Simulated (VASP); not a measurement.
# Bi2Se3 in VASP: single point with PBE+D3(BJ)

Aim: the single point of Bi2Se3 with PBE+D3(BJ).

Everything below comes from runs of VASP 6.6.1. Logs are shortened: lines on timing, memory, paths and dates and some standing lists are left out, and cuts for length are marked.

## 1. The cell of the first run

The cell holds a slab with vacuum, 5 atoms: a = 4.096 Å, b = 4.096 Å, c = 26.870 Å, α = 90.00°, β = 90.00°, γ = 120.00°.

## 2. Single point, PBE+D3(BJ)

INCAR

```
SYSTEM = Bi2Se3
ALGO     = Normal         ! electronic algorithm
DIPOL    = 0.5 0.5 0.596
EDIFF    = 1E-6           ! SCF threshold, eV
ENCUT    = 400            ! plane-wave cutoff, eV
GGA      = PE             ! functional
GGA_COMPAT= .FALSE.      
IDIPOL   = 3            
ISIF     = 2              ! what is computed and relaxed
ISMEAR   = 0              ! smearing method
IVDW     = 12             ! dispersion correction
LASPH    = .TRUE.         ! aspherical terms in the spheres
LCHARG   = .TRUE.         ! write CHGCAR
LDIPOL   = .TRUE.       
LELF     = .TRUE.         ! ELF
LREAL    = .FALSE.        ! projectors in reciprocal space
LVACPOTAV= .TRUE.       
LVHAR    = .TRUE.       
LWAVE    = .FALSE.        ! write WAVECAR
NBANDS   = 32             ! bands
NELM     = 120            ! most SCF steps
NELMDL   = -8           
PREC     = Accurate       ! precision mode
SIGMA    = 0.04           ! smearing width, eV
```

KPOINTS

```
k-points
0
G
  12 12 1
  0 0 0
```

POSCAR

```
Bi2Se3
1.0
    4.0960309279      0.0000000000      0.0000000000
   -2.0480154639      3.5472668382      0.0000000000
    0.0000000000      0.0000000000     26.8700000000
Se Bi
3 2
Direct
    0.6666666667      0.3333333333      0.4637704674
    0.0000000000      0.0000000000      0.5957138025
    0.3333333333      0.6666666667      0.7275311165
    0.3333333333      0.6666666667      0.5234863413
    0.6666666667      0.3333333333      0.6682753850
```

Potentials or basis: VASP PAW PBE potentials, release 64 (Se, Bi_d).

Started as:

```bash
cat potpaw_PBE.64/Se/POTCAR potpaw_PBE.64/Bi_d/POTCAR > POTCAR
mpirun -np 1 vasp_std > vasp.out
```

OUTCAR:

```text
SYSTEM = Bi2Se3
   EDIFF = 1E-6
   ENCUT = 400
   GGA = PE
   ISIF = 2
   ISMEAR = 0
   IVDW = 12
   LASPH = .TRUE.
   LREAL = .FALSE.
   NELM = 120
   NELMDL = -8
   PREC = Accurate
 IVDW          = 12

 ion  position               nearest neighbor table
   1  0.667  0.333  0.464-   4 2.86   4 2.86   4 2.86
   2  0.000  0.000  0.596-   4 3.06   4 3.06   4 3.06   5 3.06   5 3.06   5 3.06
   3  0.333  0.667  0.728-   5 2.85   5 2.85   5 2.85
   4  0.333  0.667  0.523-   1 2.86   1 2.86   1 2.86   2 3.06   2 3.06   2 3.06
   5  0.667  0.333  0.668-   3 2.85   3 2.85   3 2.85   2 3.06   2 3.06   2 3.06

  LATTYP: Found a hexagonal cell.
 ALAT       =     4.0960309279
 C/A-ratio  =     6.5600090607

  Lattice vectors:

 A1 = (   4.0960309279,   0.0000000000,   0.0000000000)
 A2 = (  -2.0480154639,   3.5472668382,   0.0000000000)
 A3 = (   0.0000000000,   0.0000000000,  26.8700000000)

Analysis of symmetry for initial positions (statically):
=====================================================================
 Subroutine PRICEL returns:
 Original cell was already a primitive cell.

 Routine SETGRP: Setting up the symmetry group for a
 hexagonal supercell.

 Subroutine GETGRP returns: Found  6 space group operations
 (whereof  6 operations were pure point group operations)
 out of a pool of 24 trial point group operations.

The static configuration has the point symmetry C_3v.

Analysis of symmetry for dynamics (positions and initial velocities):
=====================================================================
 Subroutine PRICEL returns:
 Original cell was already a primitive cell.

 Routine SETGRP: Setting up the symmetry group for a
 hexagonal supercell.

 Subroutine GETGRP returns: Found  6 space group operations
 (whereof  6 operations were pure point group operations)
 out of a pool of 24 trial point group operations.

The dynamic configuration has the point symmetry C_3v.

 Subroutine INISYM returns: Found  6 space group operations
 (whereof  6 operations are pure point group operations),
 and found     1 'primitive' translations

----------------------------------------------------------------------------------------

                                     Primitive cell

  volume of cell :     390.4134

  direct lattice vectors                    reciprocal lattice vectors
     4.096030928  0.000000000  0.000000000     0.244138782  0.140953591  0.000000000
    -2.048015464  3.547266838  0.000000000     0.000000000  0.281907183  0.000000000
     0.000000000  0.000000000 26.870000000     0.000000000  0.000000000  0.037216226

  length of vectors
     4.096030928  4.096030928 26.870000000     0.281907183  0.281907183  0.037216226

  position of ions in fractional coordinates (direct lattice)
     0.666666667  0.333333333  0.463770467
     0.000000000  0.000000000  0.595713803
     0.333333333  0.666666667  0.727531117
     0.333333333  0.666666667  0.523486341
     0.666666667  0.333333333  0.668275385

  ion indices of the primitive-cell ions
   primitive index   ion index
                 1           1
                 2           2
                 3           3
                 4           4
                 5           5

----------------------------------------------------------------------------------------

 KPOINTS: k-points

Automatic generation of k-mesh.
 Grid dimensions read from file:
 generate k-points for:   12   12    1

 Generating k-lattice:

  Cartesian coordinates                     Fractional coordinates (reciprocal lattice)
     0.020344898  0.011746133  0.000000000     0.083333333 -0.000000000  0.000000000
     0.000000000  0.023492265  0.000000000     0.000000000  0.083333333  0.000000000
     0.000000000  0.000000000  0.037216226     0.000000000  0.000000000  1.000000000

  Length of vectors
     0.023492265  0.023492265  0.037216226

  Shift w.r.t. Gamma in fractional coordinates (k-lattice)
     0.000000000  0.000000000  0.000000000

 Subroutine IBZKPT returns following result:
 ===========================================

 Found     19 irreducible k-points:

 Following reciprocal coordinates:
            Coordinates               Weight
  0.000000  0.000000  0.000000      1.000000
  0.083333  0.000000  0.000000      6.000000
  0.166667  0.000000  0.000000      6.000000
  0.250000  0.000000  0.000000      6.000000
  0.333333  0.000000  0.000000      6.000000
  0.416667  0.000000  0.000000      6.000000
[... 11 lines left out ...]
  0.333333  0.250000  0.000000     12.000000
  0.333333  0.333333  0.000000      2.000000
   k-points           NKPTS =     19   k-points in BZ     NKDIM =     19   number of bands    NBANDS=     32
   number of dos      NEDOS =    301   number of ions     NIONS =      5
   total plane-waves  NPLWV = 141120
   dimension x,y,z NGX =    28 NGY =   28 NGZ =  180
   dimension x,y,z NGXF=    56 NGYF=   56 NGZF=  360
   ions per type =               3   2
   NGX,Y,Z   is equivalent  to a cutoff of  11.36, 11.36, 11.14 a.u.
   NGXF,Y,Z  is equivalent  to a cutoff of  22.73, 22.73, 22.27 a.u.
 SYSTEM =  Bi2Se3
   PREC   = accura    normal or accurate (medium, high low for compatibility)
   ISTART =      0    job   : 0-new  1-cont  2-samecut
   ICHARG =      2    charge: 1-file 2-atom 10-const
   ISPIN  =      1    spin polarized calculation?
   LNONCOLLINEAR =      F non collinear calculations
   LSORBIT =      F    spin-orbit coupling
   LASPH  =      T    aspherical Exc in radial PAW
   ENCUT  =  400.0 eV  29.40 Ry    5.42 a.u.   6.68  6.68 43.82*2*pi/ulx,y,z
   NELM   =    120;   NELMIN=  2; NELMDL= -8     # of ELM steps
   EDIFF  = 0.1E-05   stopping-criterion for ELM
   LREAL  =      F    real-space projection
   EDIFFG = 0.1E-04   stopping-criterion for IOM
   NSW    =      0    number of steps for IOM
   IBRION =     -1    ionic relax: 0-MD 1-quasi-New 2-CG
   NFREE  =      0    steps in history (QN), initial steepest desc. (CG)
   ISIF   =      2    stress and relaxation
   ISYM   =      2    0-nonsym 1-usesym 2-fastsym
   POTIM  = 0.5000    time-step for ionic-motion
   TEBEG  =    0.0;   TEEND  =   0.0 temperature during run
   PSTRESS=    0.0 pullay stress
   NELECT =      48.0000    total number of electrons
   NUPDOWN=      -1.0000    fix difference up-down
   EMIN   =  10.00;   EMAX   =-10.00  energy-range for DOS
   EFERMI =   0.00;   METHOD = LEGACY
   ISMEAR =     0;   SIGMA  =   0.04  broadening in eV -4-tet -1-fermi 0-gaus
   EFERMI_NEDOS =   21; number of points for ismear=-14 and -15
   IALGO  =     38    algorithm
   IMIX   =      4    mixing-type and parameters
     AMIX     =   0.40;   BMIX     =  1.00
     AMIX_MAG =   1.60;   BMIX_MAG =  1.00
  volume/ion in A,a.u.               =      78.08       526.93
  Fermi-wavevector in a.u.,A,eV,Ry     =   0.814042  1.538317  9.016104  0.662665
  Thomas-Fermi vector in A             =   1.923877
   LORBIT       =      0    0 simple, 1 ext, 2 COOP (PROOUT), +10 PAW based schemes
   GGA     = PE    functional components
   LHFCALC =     F    Hartree Fock is set to
   AEXX    =    0.0000 exact exchange contribution
   IVDW    =    12    specifies the selected vdW correction
   LEPSILON=     F    determine dielectric tensor
   LRPA    =     F    only Hartree local field effects (RPA)
 non-spin polarized calculation
 Gauss-broadening in eV      SIGMA  =   0.04
  energy-cutoff  :      400.00
  volume of cell :      390.41
 maximum number of plane-waves:      7145
 NGX is ok and might be reduce to    28
   NGX = 13   NGY = 13   NGZ = 87

 dipolmoment           0.000000      0.000000      0.006931 electrons x Angstroem

 number of electron      47.9999998 magnetization

 dipolmoment           0.000000      0.000000     -0.002454 electrons x Angstroem

 Free energy of the ion-electron system (eV)
  ---------------------------------------------------
  ext. energy  EPLUGINS =         0.00000000
  ---------------------------------------------------
  free energy    TOTEN  =       -20.17699009 eV

  energy without entropy =      -20.17699009  energy(sigma->0) =      -20.17699009

 E-fermi :  -1.9450     XC(G=0):  -3.8720

 val. band max:       -2.1729195574   @ k =   0.1667   0.0833   0.0000
 cond. band min:      -1.1634317774   @ k =   0.0000   0.0000   0.0000
 fundamental gap:      1.0094877799
 Fermi energy:        -1.9449614136

 k-point     1 :       0.0000    0.0000    0.0000
  band No.  band energies     occupation
      1     -24.7615      2.00000
      2     -24.7615      2.00000
      3     -24.7457      2.00000
      4     -24.7418      2.00000
      5     -24.7418      2.00000
      6     -24.7340      2.00000
[... 24 lines left out ...]
     31       3.2655      0.00000
     32       3.3188      0.00000

 k-point     2 :       0.0833    0.0000    0.0000
  band No.  band energies     occupation
      1     -24.7623      2.00000
      2     -24.7596      2.00000
      3     -24.7446      2.00000
      4     -24.7424      2.00000
      5     -24.7398      2.00000
      6     -24.7353      2.00000
[... 24 lines left out ...]
     31       3.3681      0.00000
     32       3.4032      0.00000

 k-point     3 :       0.1667    0.0000    0.0000
  band No.  band energies     occupation
      1     -24.7647      2.00000
      2     -24.7542      2.00000
      3     -24.7448      2.00000
      4     -24.7416      2.00000
      5     -24.7384      2.00000
      6     -24.7353      2.00000
[... 24 lines left out ...]
     31       3.5044      0.00000
     32       3.6241      0.00000

 k-point     4 :       0.2500    0.0000    0.0000
  band No.  band energies     occupation
      1     -24.7687      2.00000
      2     -24.7486      2.00000
      3     -24.7473      2.00000
      4     -24.7435      2.00000
      5     -24.7358      2.00000
      6     -24.7353      2.00000
[... 479 lines left out ...]
     31       4.2810      0.00000
     32       4.3142      0.00000

 k-point    18 :       0.3333    0.2500    0.0000
  band No.  band energies     occupation
      1     -24.7660      2.00000
      2     -24.7510      2.00000
      3     -24.7450      2.00000
      4     -24.7437      2.00000
      5     -24.7362      2.00000
      6     -24.7290      2.00000
[... 24 lines left out ...]
     31       4.1588      0.00000
     32       5.2025      0.00000

 k-point    19 :       0.3333    0.3333    0.0000
  band No.  band energies     occupation
      1     -24.7627      2.00000
      2     -24.7538      2.00000
      3     -24.7421      2.00000
      4     -24.7399      2.00000
      5     -24.7394      2.00000
      6     -24.7314      2.00000
[... 24 lines left out ...]
     31       5.2059      0.00000
     32       5.2344      0.00000

------------------------ aborting loop because EDIFF is reached ----------------------------------------

 Edisp (eV)   -1.61158

 E8    (eV) :    -0.7591

  FORCE on cell =-STRESS in cart. coord.  units (eV):
  Direction    XX          YY          ZZ          XY          YZ          ZX
  --------------------------------------------------------------------------------------
  -------------------------------------------------------------------------------------
  Total       0.48333     0.48333    -0.05044     0.00000     0.00000    -0.00000
  in kB       1.98347     1.98347    -0.20698     0.00000     0.00000    -0.00000
  external pressure =        1.25 kB  Pullay stress =        0.00 kB

 VOLUME and BASIS-vectors are now :
 -----------------------------------------------------------------------------
  energy-cutoff  :      400.00
  volume of cell :      390.41
      direct lattice vectors                 reciprocal lattice vectors
     4.096030928  0.000000000  0.000000000     0.244138782  0.140953591  0.000000000
    -2.048015464  3.547266838  0.000000000     0.000000000  0.281907183  0.000000000
     0.000000000  0.000000000 26.870000000     0.000000000  0.000000000  0.037216226

 POSITION                                       TOTAL-FORCE (eV/Angst)
 -----------------------------------------------------------------------------------
      2.04802      1.18242     12.46151        -0.000000     -0.000000      0.057285
      0.00000      0.00000     16.00683        -0.000000      0.000000      0.026489
     -0.00000      2.36484     19.54876        -0.000000      0.000000      0.021249
     -0.00000      2.36484     14.06608         0.000000      0.000000     -0.092740
      2.04802      1.18242     17.95656        -0.000000     -0.000000     -0.012284
 -----------------------------------------------------------------------------------
    total drift:                                0.000000     -0.000000     -0.000057

  FREE ENERGIE OF THE ION-ELECTRON SYSTEM (eV)
  ---------------------------------------------------
  free  energy   TOTEN  =       -21.7885738309 eV

  energy  without entropy=      -21.7885738309  energy(sigma->0) =      -21.78857383

 vacuum level on the upper side and lower side of the slab         3.728         3.758
```

Run time: 4.4 min. Hardware: 1 thread of Intel Xeon 8481C, shared host; peak memory 0.45 GiB.

Results:

```yaml
Free_energy: -21.7886 eV
Largest_force: 0.093 eV/Å
Band_gap_on_the_k_mesh: 1.01 eV (least direct gap 1.34 eV)
Dispersion_energy_per_atom: -0.322 eV
```

Forces on the atoms (eV/Å):
```
Se   0.000  0.000  0.057
Se   0.000  0.000  0.026
Se   0.000  0.000  0.021
Bi   0.000  0.000 -0.093
Bi   0.000  0.000 -0.012
```

Levels at points of the mesh, in eV from the valence-band top:
| k point | band 22 | band 23 | band 24 | band 25 | band 26 | band 27 |
| --- | --- | --- | --- | --- | --- | --- |
| (0.00, 0.00, 0.00) | -0.61 | -0.61 | -0.33 | 1.01 | 2.23 | 2.23 |
| (0.50, 0.00, 0.00) | -1.13 | -0.81 | -0.60 | 1.72 | 2.78 | 2.82 |

Caveat: spin-orbit coupling is left out, which moves the levels of the heavy elements.
